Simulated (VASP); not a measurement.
# BN (P6_3/mmc) in VASP: notebook, part 2 of 2

VASP 6.6.1.

### Step 4. Single point, PBE (strain +0.025 along x and y, +0.050 along z)

File INCAR:

```
SYSTEM = BN
ALGO = Normal
EDIFF = 1E-6
ENCUT = 600
GGA = PE
GGA_COMPAT = .False.
ISIF = 2
ISMEAR = 0
LASPH = .True.
LCHARG = .False.
LREAL = .False.
LWAVE = .False.
NBANDS = 16
NELM = 120
PREC = Accurate
SIGMA = 0.05
```

File KPOINTS:

```
k-points
0
Gamma
  12 12 4
  0 0 0
```

File POSCAR:

```
BN
1.0
    2.5665914969      0.0000000000      0.0000000000
   -1.2832957485      2.2227334374      0.0000000000
    0.0000000000      0.0000000000      6.9942600000
B N
2 2
Direct
    0.3333333333      0.6666666667      0.2500000000
    0.6666666667      0.3333333333      0.7500000000
    0.3333333333      0.6666666667      0.7500000000
    0.6666666667      0.3333333333      0.2500000000
```

Potentials or basis: VASP PAW PBE potentials, release 64 (B, N).

Command:

```bash
$ cat potpaw_PBE.64/B/POTCAR potpaw_PBE.64/N/POTCAR > POTCAR
$ mpirun -np 1 vasp_std > vasp.out
```

OUTCAR:

```text
SYSTEM = BN
   EDIFF = 1E-6
   ENCUT = 600
   GGA = PE
   ISIF = 2
   ISMEAR = 0
   LASPH = .True.
   LREAL = .False.
   NELM = 120
   PREC = Accurate

 ion  position               nearest neighbor table
   1  0.333  0.667  0.250-   4 1.48   4 1.48   4 1.48
   2  0.667  0.333  0.750-   3 1.48   3 1.48   3 1.48
   3  0.333  0.667  0.750-   2 1.48   2 1.48   2 1.48
   4  0.667  0.333  0.250-   1 1.48   1 1.48   1 1.48

  LATTYP: Found a hexagonal cell.
 ALAT       =     2.5665914969
 C/A-ratio  =     2.7251161739

  Lattice vectors:

 A1 = (   2.5665914969,   0.0000000000,   0.0000000000)
 A2 = (  -1.2832957485,   2.2227334374,   0.0000000000)
 A3 = (   0.0000000000,   0.0000000000,   6.9942600000)

Analysis of symmetry for initial positions (statically):
=====================================================================
 Subroutine PRICEL returns:
 Original cell was already a primitive cell.

 Routine SETGRP: Setting up the symmetry group for a
 hexagonal supercell.

 Subroutine GETGRP returns: Found 24 space group operations
 (whereof 12 operations were pure point group operations)
 out of a pool of 24 trial point group operations.
[... 166 lines left out ...]
  free energy    TOTEN  =       -35.08526123 eV

  energy without entropy =      -35.08526123  energy(sigma->0) =      -35.08526123

 E-fermi :   1.8397     XC(G=0):  -9.5826

 val. band max:        1.5689099635   @ k =   0.3333   0.3333   0.5000
 cond. band min:       5.7904803131   @ k =   0.5000   0.0000   0.0000
 fundamental gap:      4.2215703496
 Fermi energy:         1.8397339994

 k-point     1 :       0.0000    0.0000    0.0000
  band No.  band energies     occupation
      1     -15.7543      2.00000
      2     -15.5534      2.00000
      3      -4.0832      2.00000
      4      -2.3991      2.00000
      5       0.1577      2.00000
      6       0.1577      2.00000
[... 433 lines left out ...]
      3      -5.1554      2.00000
      4      -5.1178      2.00000
      5      -1.9330      2.00000
      6      -1.9033      2.00000
[... 8 lines left out ...]
     15      17.3292      0.00000
     16      19.0288      0.00000

 [... further k-points ...]
[... 5 lines left out ...]
  --------------------------------------------------------------------------------------
  -------------------------------------------------------------------------------------
  Total       -4.9150682     -4.9150682      0.3077071      0.0000000      0.0000000      0.0000000
  in kB     -197.3577674   -197.3577674     12.3555543      0.0000000      0.0000000      0.0000000
  external PRESSURE =    -127.4533268 kB  Pullay stress =       0.0000000 kB

 VOLUME and BASIS-vectors are now :
 -----------------------------------------------------------------------------
  energy-cutoff  :      600.00
  volume of cell :       39.90
      direct lattice vectors                 reciprocal lattice vectors
     2.566591497  0.000000000  0.000000000     0.389621800  0.224948251  0.000000000
    -1.283295749  2.222733437  0.000000000     0.000000000  0.449896503  0.000000000
     0.000000000  0.000000000  6.994260000     0.000000000  0.000000000  0.142974382

 POSITION                                       TOTAL-FORCE (eV/Angst)
 -----------------------------------------------------------------------------------
     -0.00000      1.48182      1.74856         0.000000     -0.000000      0.000000
      1.28330      0.74091      5.24569        -0.000000      0.000000      0.000000
     -0.00000      1.48182      5.24569         0.000000     -0.000000      0.000000
      1.28330      0.74091      1.74856         0.000000      0.000000      0.000000
 -----------------------------------------------------------------------------------
    total drift:                               -0.000000      0.000000      0.000000

  FREE ENERGIE OF THE ION-ELECTRON SYSTEM (eV)
  ---------------------------------------------------
  free  energy   TOTEN  =       -35.0852612338 eV

  energy  without entropy=      -35.0852612338  energy(sigma->0) =      -35.08526123
```

Wall time 23 s (1 thread of Intel Xeon 8481C, shared host); peak memory 0.19 GiB.

What came out:

```yaml
Free_energy: -35.0853 eV
Pressure: -12.7 GPa
Band_gap_on_the_k_mesh: 4.22 eV (least direct gap 4.47 eV)
```

Stress tensor (GPa, compression positive):
```
-19.74   0.00   0.00
  0.00 -19.74   0.00
  0.00   0.00   1.24
```

Caveat: the cell differs from its parent crystal (strain +0.025 along x and y, +0.050 along z); the stress differs along the axes, from -20 to 1 GPa; this functional lacks dispersion, which binds layers or chains, so the pressure and a relaxed spacing across them are unreliable.

### Step 5. Single point, PBE (strain +0.050 along x and y, +0.025 along z)

File INCAR:

```
PREC     = Accurate       # precision mode
ENCUT    = 600            # plane-wave cutoff, eV
EDIFF    = 1E-6           # SCF threshold, eV
ISMEAR   = 0              # smearing method
SIGMA    = 0.05           # smearing width, eV
LREAL    = F              # projectors in reciprocal space
LASPH    = T              # aspherical terms in the spheres
NELM     = 120            # most SCF steps
ALGO     = Normal         # electronic algorithm
ISIF     = 2              # what is computed and relaxed
LWAVE    = F              # write WAVECAR
LCHARG   = T              # write CHGCAR
GGA      = PE             # functional
LELF     = T              # ELF
LVHAR    = T            
NBANDS   = 16             # bands
GGA_COMPAT= F
```

File KPOINTS:

```
Automatic mesh
0
Gamma
  12 12 4
```

File POSCAR:

```
BN
1.0
    2.6291912895      0.0000000000      0.0000000000
   -1.3145956448      2.2769464481      0.0000000000
    0.0000000000      0.0000000000      6.8277300000
B N
2 2
Direct
    0.3333333333      0.6666666667      0.2500000000
    0.6666666667      0.3333333333      0.7500000000
    0.3333333333      0.6666666667      0.7500000000
    0.6666666667      0.3333333333      0.2500000000
```

Command:

```bash
$ cat potpaw_PBE.64/B/POTCAR potpaw_PBE.64/N/POTCAR > POTCAR
$ mpirun -np 1 vasp_std > vasp.out
```

Run time: 32 s. Hardware: 1 thread of Intel Xeon 8481C, shared host; peak memory 0.19 GiB.

The run converged. Its results:

```yaml
Free_energy: -34.7210 eV
Pressure: -25.2 GPa
Band_gap_on_the_k_mesh: 4.05 eV (least direct gap 4.27 eV)
```

Stress tensor (GPa, compression positive):
```
-38.54   0.00   0.00
  0.00 -38.54   0.00
  0.00   0.00   1.58
```

Levels at points of the mesh, in eV from the valence-band top:
```tsv
k point	band 5	band 6	band 7	band 8	band 9	band 10	band 11	band 12
(0.00, 0.00, 0.00)	-1.48	-1.48	-1.45	-1.45	4.98	9.43	9.72	10.37
(0.50, 0.00, 0.00)	-3.93	-3.86	-1.26	-0.35	4.05	5.20	8.18	8.44
(0.00, 0.00, 0.50)	-1.46	-1.46	-1.46	-1.46	6.98	6.98	10.42	10.42
(0.50, 0.00, 0.50)	-3.90	-3.90	-0.79	-0.79	4.44	4.44	8.43	8.43
```

Caveat: the cell differs from its parent crystal (strain +0.050 along x and y, +0.025 along z); the stress differs along the axes, from -39 to 2 GPa; this functional lacks dispersion, which binds layers or chains, so the pressure and a relaxed spacing across them are unreliable.

### Step 6. The runs side by side

| cell | gap on the mesh (eV) | pressure (GPa) |
| --- | --- | --- |
| a = 2.504, b = 2.504, c = 6.994 Å, angles 90.0, 90.0, 120.0°, 4 atoms | 4.35 | 2.7 |
| a = 2.629, b = 2.629, c = 6.328 Å, angles 90.0, 90.0, 120.0°, 4 atoms | 3.91 | -26.2 |
| a = 2.567, b = 2.567, c = 6.994 Å, angles 90.0, 90.0, 120.0°, 4 atoms | 4.22 | -12.7 |
| a = 2.629, b = 2.629, c = 6.828 Å, angles 90.0, 90.0, 120.0°, 4 atoms | 4.05 | -25.2 |

Alike in all rows: task single point; level PBE; potentials or basis VASP PAW PBE potentials, release 64 (B, N); no spin polarisation; k mesh 12 × 12 × 4; cutoff (eV) 600; smearing gaussian 0.05 eV.

Caveats: this functional lacks dispersion, which binds layers or chains, so the pressure and a relaxed spacing across them are unreliable; the stress differs along the axes, from -41 to 4 GPa (at least some runs); the stress differs along the axes, from -20 to 1 GPa (at least some runs); the stress differs along the axes, from -39 to 2 GPa (at least some runs).

Total energies depend on the potentials used, so only differences within one code and one set of settings carry meaning.
